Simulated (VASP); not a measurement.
# YSi11O23 (a cell with a defect) in VASP: a series of runs

YSi11O23 (a cell with a defect) is run at these levels: PBE; tasks: single point.

Everything below comes from runs of VASP 6.6.1. Logs are shortened: lines on timing, memory, paths and dates and some standing lists are left out, and cuts for length are marked.

### Step 1. The cell of the first run

The cell holds a defect, 35 atoms: a = 7.454 Å, b = 7.454 Å, c = 10.042 Å, α = 70.32°, β = 70.32°, γ = 71.37°.

### Step 2. Single point, PBE

INCAR

```
SYSTEM = YSi11O23
PREC = Accurate
ENCUT = 520
EDIFF = 1E-6
ISMEAR = -1
SIGMA = 0.01
LREAL = Auto
LASPH = .TRUE.
NELM = 120
ALGO = Normal
ISIF = 2
LWAVE = .FALSE.
LCHARG = .FALSE.
GGA = PE
NELECT = 192.0
NBANDS = 120
GGA_COMPAT = .FALSE.
```

KPOINTS

```
Automatic mesh
0
Gamma
  1 1 1
  0.25 0.25 0.25
```

POSCAR

```
YSi11O23
1.0
   -2.5104095100      4.3481568300      5.5092742100
    5.0208190300      0.0000000000      5.5092742100
    5.0208190300      8.6963136500      0.0000000000
Si O Y
11 23 1
Direct
    0.4040192786      0.9045665029      0.0633047797
    0.9126939032      0.4346889904      0.2671126103
    0.0050127655      0.0024406974      0.2667866365
    0.4947567302      0.5109605786      0.0062131413
    0.0840833998      0.5740723405      0.4443576029
    0.5984813787      0.0758045626      0.2082971197
    0.3950840291      0.9477617356      0.5417323119
    0.9028503312      0.4556180903      0.7632449316
   -0.0042489567      0.0155141384      0.7644425001
    0.1034839163      0.5857659023      0.9328443680
    0.6360298812     -0.1186887299      0.7578226514
    0.0614377484      0.5069094199      0.3144676871
    0.5557220256      0.9480124946      0.1241662879
    0.0734370227      0.8093904780      0.3912265521
    0.5881303780      0.3008950862      0.0985813451
    0.1820405787      0.0209581847      0.1158581762
    0.6892746792      0.5197200873      0.3409030580
    0.2726439308      0.4423299111      0.5000380870
    0.8192723836      0.9858757407      0.2252745873
    0.4236864241      0.6685658594      0.1005479040
    0.9575207460      0.1943972956      0.3248375687
    0.4434262749      0.0677570817      0.3687937269
    0.9629494449      0.5006276838      0.0874512741
    0.0650211881      0.5058476129      0.8112723744
    0.5613619029      0.9727639793      0.6102620787
    0.0604499214      0.8254065977      0.8934112976
    0.1767036344      0.0589414400      0.6241039522
    0.6770704804      0.6093674537      0.8438709552
    0.3376194435      0.4998858934      0.9312354953
    0.8326197398      0.9555886156      0.7197383088
    0.4122426683      0.7184023233      0.5845840400
    0.8936678498      0.2245621148      0.8168935123
    0.4672886616     -0.0277811353      0.8831495824
    0.8918864810      0.5445803672      0.5941454617
    0.5166004002      0.4429297412      0.5482354128
```

Potentials or basis: VASP PAW PBE potentials, release 64 (Si, O, Y_sv).

Started as:

```console
> cat potpaw_PBE.64/Si/POTCAR potpaw_PBE.64/O/POTCAR potpaw_PBE.64/Y_sv/POTCAR > POTCAR
> mpirun -np 1 vasp_std > vasp.out
```

OUTCAR:

```text
SYSTEM = YSi11O23
   PREC = Accurate
   ENCUT = 520
   EDIFF = 1E-6
   ISMEAR = -1
   LREAL = Auto
   LASPH = .TRUE.
   NELM = 120
   ISIF = 2
   GGA = PE
   NELECT = 192.0

 ion  position               nearest neighbor table
   1  0.404  0.905  0.063-  16 1.60  13 1.61  20 1.64  33 1.65   4 3.00  11 3.00   3 3.01   6 3.12

   2  0.913  0.435  0.267-  17 1.59  12 1.63  23 1.64  21 1.64   3 3.07   5 3.08  10 3.13  35 3.33

   3  0.005  0.002  0.267-  21 1.62  19 1.62  14 1.63  16 1.64   1 3.01   5 3.06   2 3.07   6 3.12
[... 13 lines left out ...]
  13  0.556  0.948  0.124-   1 1.61   6 1.62
  14  0.073  0.809  0.391-   3 1.63   5 1.64
  15  0.588  0.301  0.099-   4 1.60   6 1.66
  16  0.182  0.021  0.116-   1 1.60   3 1.64
  17  0.689  0.520  0.341-   2 1.59  35 2.04
[... 8 lines left out ...]
  26  0.060  0.825  0.893-   9 1.63  10 1.64
  27  0.177  0.059  0.624-   9 1.61   7 1.65
  28  0.677  0.609  0.844-   8 1.81   4 1.84  11 1.88
  29  0.338  0.500  0.931-   4 1.63  10 1.65
  30  0.833  0.956  0.720-  11 1.61   9 1.65
  31  0.412  0.718  0.585-   7 1.59  35 2.06
  32  0.894  0.225  0.817-   8 1.64   9 1.68
  33  0.467  0.972  0.883-  11 1.61   1 1.65
  34  0.892  0.545  0.594-   8 1.62   5 1.70
  35  0.517  0.443  0.548-  18 2.03  17 2.04  31 2.06   2 3.33   5 3.46   7 3.56

  LATTYP: Found a base centered monoclinic cell.
 ALAT       =    12.1085520629
 B/A-ratio  =     0.7181959996
 C/A-ratio  =     0.8293013073
 COS(beta)  =    -0.4146506542

  Lattice vectors:

 A1 = (   2.5104095100,  -4.3481568300,  -5.5092742100)
 A2 = (  -5.0208190300,   0.0000000000,  -5.5092742100)
 A3 = (   5.0208190300,   8.6963136500,   0.0000000000)

Analysis of symmetry for initial positions (statically):
=====================================================================
 Subroutine PRICEL returns:
 Original cell was already a primitive cell.

 Routine SETGRP: Setting up the symmetry group for a
 base centered monoclinic supercell.

 Subroutine GETGRP returns: Found  1 space group operations
 (whereof  1 operations were pure point group operations)
 out of a pool of  4 trial point group operations.

The static configuration has the point symmetry C_1 .

Analysis of symmetry for dynamics (positions and initial velocities):
=====================================================================
 Subroutine PRICEL returns:
 Original cell was already a primitive cell.

 Routine SETGRP: Setting up the symmetry group for a
 base centered monoclinic supercell.

 Subroutine GETGRP returns: Found  1 space group operations
 (whereof  1 operations were pure point group operations)
 out of a pool of  4 trial point group operations.
[... 149 lines left out ...]
   ISIF   =      2    stress and relaxation
   ISYM   =      2    0-nonsym 1-usesym 2-fastsym
   POTIM  = 0.5000    time-step for ionic-motion
   TEBEG  =    0.0;   TEEND  =   0.0 temperature during run
   PSTRESS=    0.0 pullay stress
   NELECT =     192.0000    total number of electrons
   NUPDOWN=      -1.0000    fix difference up-down
   EMIN   =  10.00;   EMAX   =-10.00  energy-range for DOS
   EFERMI =   0.00;   METHOD = LEGACY
   ISMEAR =    -1;   SIGMA  =   0.01  broadening in eV -4-tet -1-fermi 0-gaus
   EFERMI_NEDOS =   21; number of points for ismear=-14 and -15
   IALGO  =     38    algorithm
   IMIX   =      4    mixing-type and parameters
     AMIX     =   0.40;   BMIX     =  1.00
     AMIX_MAG =   1.60;   BMIX_MAG =  1.00
  volume/ion in A,a.u.               =      13.75        92.76
  Fermi-wavevector in a.u.,A,eV,Ry     =   1.205306  2.277697 19.766023  1.452762
  Thomas-Fermi vector in A             =   2.341006
   LORBIT       =      0    0 simple, 1 ext, 2 COOP (PROOUT), +10 PAW based schemes
   GGA     = PE    functional components
   LHFCALC =     F    Hartree Fock is set to
   AEXX    =    0.0000 exact exchange contribution
   IVDW    =     0    specifies the selected vdW correction
   LEPSILON=     F    determine dielectric tensor
   LRPA    =     F    only Hartree local field effects (RPA)
 non-spin polarized calculation
  energy-cutoff  :      520.00
  volume of cell :      481.10
 maximum number of plane-waves:     12934
 NGX is ok and might be reduce to    56
   NGX = 27   NGY = 27   NGZ = 37

 number of electron     191.9999983 magnetization

 Free energy of the ion-electron system (eV)
  ---------------------------------------------------
  ext. energy  EPLUGINS =         0.00000000
  ---------------------------------------------------
  free energy    TOTEN  =      -279.28198800 eV

  energy without entropy =     -279.28198800  energy(sigma->0) =     -279.28198800

 E-fermi :   1.7076     XC(G=0):  -8.8831

 val. band max:        1.3526551957   @ k =   0.2500   0.2500   0.2500
 cond. band min:       5.5824038503   @ k =   0.2500   0.2500   0.2500
 fundamental gap:      4.2297486546
 Fermi energy:         1.7075773495

 k-point     1 :       0.2500    0.2500    0.2500
  band No.  band energies     occupation
      1     -38.5765      2.00000
      2     -19.1546      2.00000
      3     -19.0865      2.00000
      4     -19.0237      2.00000
      5     -18.9852      2.00000
      6     -18.3946      2.00000
[... 100 lines left out ...]
    107       8.8140      0.00000
    108       8.9831      0.00000
 [bands above 108 left out]

------------------------ aborting loop because EDIFF is reached ----------------------------------------

  FORCE on cell =-STRESS in cart. coord.  units (eV):
  Direction    XX          YY          ZZ          XY          YZ          ZX
  --------------------------------------------------------------------------------------
  -------------------------------------------------------------------------------------
  Total       -7.9674795     -9.5391204    -11.3928219      1.4231017      4.5534673     -5.2329127
  in kB      -26.5336739    -31.7676264    -37.9409099      4.7392802     15.1641705    -17.4268912
  external PRESSURE =     -32.0807367 kB  Pullay stress =       0.0000000 kB

 VOLUME and BASIS-vectors are now :
 -----------------------------------------------------------------------------
  energy-cutoff  :      520.00
  volume of cell :      481.10
      direct lattice vectors                 reciprocal lattice vectors
    -2.510409510  4.348156830  5.509274210    -0.099585346  0.057495626  0.090756056
     5.020819030  0.000000000  5.509274210     0.099585346 -0.057495626  0.090756056
     5.020819030  8.696313650  0.000000000     0.049792673  0.086243439 -0.045378028

 POSITION                                       TOTAL-FORCE (eV/Angst)
 -----------------------------------------------------------------------------------
      3.84525      2.30726      7.20936        -0.004890     -0.000893      0.019139
      1.23238      6.29143      7.42310        -0.047950     -0.013631      0.021196
      1.33916      2.34186      0.04106        -0.000263     -0.007538     -0.008325
      1.35459      2.20531      5.54077        -0.033064      0.013450     -0.003212
      4.90227      4.22988      3.62596         0.013457     -0.027104      0.000014
     -0.07601      4.41371      3.71483        -0.010447     -0.018709      0.023416
[... 27 lines left out ...]
      3.47834      9.04494      7.91389        -0.013311     -0.049490      0.014988
      3.67958      7.01389      5.28631         0.008008      0.029698     -0.023831
 -----------------------------------------------------------------------------------
    total drift:                                0.017139      0.007097      0.019878

  FREE ENERGIE OF THE ION-ELECTRON SYSTEM (eV)
  ---------------------------------------------------
  free  energy   TOTEN  =      -279.2819879981 eV

  energy  without entropy=     -279.2819879981  energy(sigma->0) =     -279.28198800
```

OSZICAR:

```text
N       E                     dE             d eps       ncg     rms          rms(c)
DAV:   1     0.128364949276E+04    0.12836E+04   -0.10047E+05   248   0.148E+03
DAV:   2    -0.206361491883E+03   -0.14900E+04   -0.14551E+04   288   0.346E+02
DAV:   3    -0.315324508820E+03   -0.10896E+03   -0.10839E+03   296   0.986E+01
DAV:   4    -0.317861452523E+03   -0.25369E+01   -0.25302E+01   352   0.139E+01
DAV:   5    -0.317910216110E+03   -0.48764E-01   -0.48753E-01   352   0.170E+00    0.604E+01
DAV:   6    -0.279225237016E+03    0.38685E+02   -0.16797E+02   272   0.378E+01    0.362E+01
DAV:   7    -0.279421254704E+03   -0.19602E+00   -0.86971E+00   312   0.849E+00    0.174E+01
DAV:   8    -0.279323987506E+03    0.97267E-01   -0.18731E+00   296   0.478E+00    0.437E+00
DAV:   9    -0.279271880492E+03    0.52107E-01   -0.43652E-01   328   0.267E+00    0.115E+00
DAV:  10    -0.279281782655E+03   -0.99022E-02   -0.80769E-02   288   0.943E-01    0.649E-01
DAV:  11    -0.279281619560E+03    0.16309E-03   -0.11423E-02   320   0.471E-01    0.351E-01
DAV:  12    -0.279281990775E+03   -0.37121E-03   -0.33746E-03   280   0.356E-01    0.971E-02
DAV:  13    -0.279282004718E+03   -0.13943E-04   -0.20540E-03   320   0.221E-01    0.735E-02
DAV:  14    -0.279282008526E+03   -0.38084E-05   -0.40063E-04   280   0.787E-02    0.465E-02
DAV:  15    -0.279281993523E+03    0.15004E-04   -0.31026E-05   288   0.263E-02    0.329E-02
DAV:  16    -0.279281988760E+03    0.47627E-05   -0.60752E-05   280   0.260E-02    0.126E-02
DAV:  17    -0.279281987998E+03    0.76189E-06   -0.75907E-06   288   0.138E-02
   1 F= -.27928199E+03 E0= -.27928199E+03  d E =-.322857E-15
```

stdout:

```text
POSCAR found type information on POSCAR SiO Y
 POSCAR found :  3 types and      35 ions
 scaLAPACK will be used
 LDA part: xc-table for (Slater+PW92), standard interpolation
 POSCAR, INCAR and KPOINTS ok, starting setup
 FFT: planning ... GRIDC
 FFT: planning ... GRID_SOFT
 FFT: planning ... GRID
 WAVECAR not read
 entering main loop
 the old and the new charge density differ
 old charge density:   193.00000 new  192.00000
    0.604E+01
```

Wall time 2.5 min (1 thread of Intel Xeon 8259CL, shared host); peak memory 0.55 GiB.

Results:

```
Free energy   : -279.2820 eV
Largest force : 0.093 eV/Å
```

Forces in eV/Å, atoms in the order of the input:
```
Si  -0.005 -0.001  0.019
Si  -0.048 -0.014  0.021
Si   0.000 -0.008 -0.008
Si  -0.033  0.013 -0.003
Si   0.013 -0.027  0.000
Si  -0.010 -0.019  0.023
Si   0.056 -0.029  0.067
Si   0.011  0.031 -0.017
Si   0.043 -0.017 -0.004
Si  -0.036 -0.012  0.010
Si  -0.029 -0.006  0.014
O    0.001 -0.006 -0.001
O    0.012 -0.008 -0.002
O   -0.004 -0.004 -0.004
O   -0.011  0.020 -0.030
O    0.016  0.009 -0.004
O    0.050 -0.020 -0.019
O   -0.030  0.050  0.005
O    0.010  0.020  0.014
O    0.018 -0.010  0.015
O    0.011 -0.008  0.010
O   -0.015  0.005 -0.003
O    0.014  0.030 -0.016
O    0.020  0.013  0.006
O   -0.007 -0.051 -0.025
O   -0.006  0.004 -0.006
O   -0.020  0.007  0.010
O    0.014  0.003  0.002
O    0.011 -0.016 -0.007
O    0.005  0.028  0.014
O   -0.045  0.024 -0.046
O   -0.017 -0.003 -0.009
O    0.017  0.023 -0.016
O   -0.013 -0.049  0.015
Y    0.008  0.030 -0.024
```

Caveat: the k points lie up to 0.92 Å⁻¹ apart, too coarse for converged energies, forces and pressures; the cell carries a net charge on a neutralising background, which shifts energy and pressure; the cell is charged against a uniform background, so pressure and absolute levels hang on convention.

### Step 3. Single point, PBE

INCAR

```
SYSTEM = YSi11O23
PREC = Accurate
ENCUT = 520
EDIFF = 1E-6
ISMEAR = -1
SIGMA = 0.01
LREAL = Auto
LASPH = .True.
NELM = 120
ALGO = Normal
ISIF = 2
LWAVE = .False.
LCHARG = .False.
GGA = PE
NBANDS = 120
NELECT = 192.0
GGA_COMPAT = .False.
```

KPOINTS is that of step 2.

POSCAR

```
YSi11O23
1.0
   -2.5104095100      4.3481568300      5.5092742100
    5.0208190300      0.0000000000      5.5092742100
    5.0208190300      8.6963136500      0.0000000000
Si O Y
11 23 1
Direct
    0.4381088107      0.9167999756      0.0400263999
    0.8780622292      0.4563788068      0.2952264295
    0.0181966548      0.0420527640      0.2534769928
    0.4986119539      0.5081596682      0.0142647958
   -0.1195540422      0.6982260346      0.5100906117
    0.6095519879      0.0837245462      0.1985874017
    0.4339829639      0.8716087354      0.5328565071
    0.9277066045      0.4221143535      0.8108123545
    0.0241209458      0.0031099332      0.7453486055
    0.1006661273      0.5900456922      0.9677795034
    0.6273599667      0.0232649439      0.6898500051
   -0.1244114726      0.5477914069      0.4274710453
    0.5977425458      0.9639203264      0.0941432747
    0.0223042257      0.8417365240      0.3939747563
    0.4978289403      0.3124691355      0.1501336388
    0.2187999284      0.0229015091      0.1217292019
    0.6575920183      0.4820178024      0.2968113366
    0.5157206732      0.2103036330      0.5925377995
    0.8366597374      1.0636675085      0.1889582422
    0.4425521766      0.6841075454      0.0935214849
    0.9943355654      0.2225073175      0.3204531526
    0.4892122360      0.0106441195      0.3686183101
    1.0057752911      0.5720701376      0.1417386318
    0.0550705293      0.4356659834      0.9073993248
    0.6511963503      0.8359332108      0.5930059184
    0.0230801363      0.8158702092      0.8843857653
    0.2412076478     -0.0061198530      0.6288952328
    0.7001912824      0.5038470649      0.8852044847
    0.3371949511      0.5378966102      0.9301486816
    0.8560360215      1.0081630376      0.6708390012
    0.4142733350      0.6621557953      0.5456087275
    0.9695720032      0.2019382050      0.7974471582
    0.5005059760     -0.0284064516      0.8595027134
    0.9864921175      0.5658272120      0.6417087600
    0.3974327631      0.4623093621      0.4504937734
```

Potentials or basis: VASP PAW PBE potentials, release 64 (Si, O, Y_sv).

Started as:

```console
> cat potpaw_PBE.64/Si/POTCAR potpaw_PBE.64/O/POTCAR potpaw_PBE.64/Y_sv/POTCAR > POTCAR
> mpirun -np 1 vasp_std > vasp.out
```

Run time: 2.9 min. Hardware: 1 thread of Intel Xeon 8259CL, shared host; peak memory 0.55 GiB.

The run converged. Its results:

```yaml
Free_energy: -279.9052 eV
Largest_force: 0.103 eV/Å
```

Forces in eV/Å, atoms in the order of the input:
```
Si   0.009 -0.026  0.008
Si   0.003  0.079  0.065
Si  -0.034  0.013  0.011
Si  -0.010  0.007  0.003
Si   0.004  0.021 -0.001
Si   0.006  0.007  0.007
Si   0.062 -0.002  0.055
Si  -0.040 -0.007  0.003
Si   0.023 -0.004  0.028
Si   0.006 -0.014  0.002
Si  -0.029  0.039 -0.020
O   -0.035 -0.037 -0.015
O    0.008 -0.002 -0.005
O    0.006 -0.019  0.026
O   -0.014 -0.008  0.006
O   -0.009  0.007 -0.002
O    0.023 -0.044 -0.034
O    0.035 -0.079  0.017
O    0.016  0.009 -0.017
O   -0.003  0.001 -0.005
O    0.024 -0.007  0.011
O   -0.010  0.004  0.005
O   -0.004  0.004 -0.011
O    0.014  0.005  0.010
O    0.000 -0.006  0.008
O   -0.025  0.009 -0.008
O   -0.008  0.004 -0.014
O    0.015  0.010 -0.015
O    0.007  0.005  0.001
O    0.003  0.015 -0.003
O   -0.057 -0.006 -0.063
O   -0.005 -0.015  0.004
O   -0.005  0.015  0.000
O    0.002  0.036 -0.020
Y    0.025 -0.013 -0.040
```

Levels at points of the mesh, in eV from the Fermi level:
```tsv
k point	band 93	band 94	band 95	band 96	band 97	band 98	band 99	band 100
(0.25, 0.25, 0.25)	-0.76	-0.74	-0.48	-0.27	4.53	5.57	5.98	6.13
```

Caveat: the k points lie up to 0.92 Å⁻¹ apart, too coarse for converged energies, forces and pressures; the cell carries a net charge on a neutralising background, which shifts energy and pressure; the cell is charged against a uniform background, so pressure and absolute levels hang on convention.
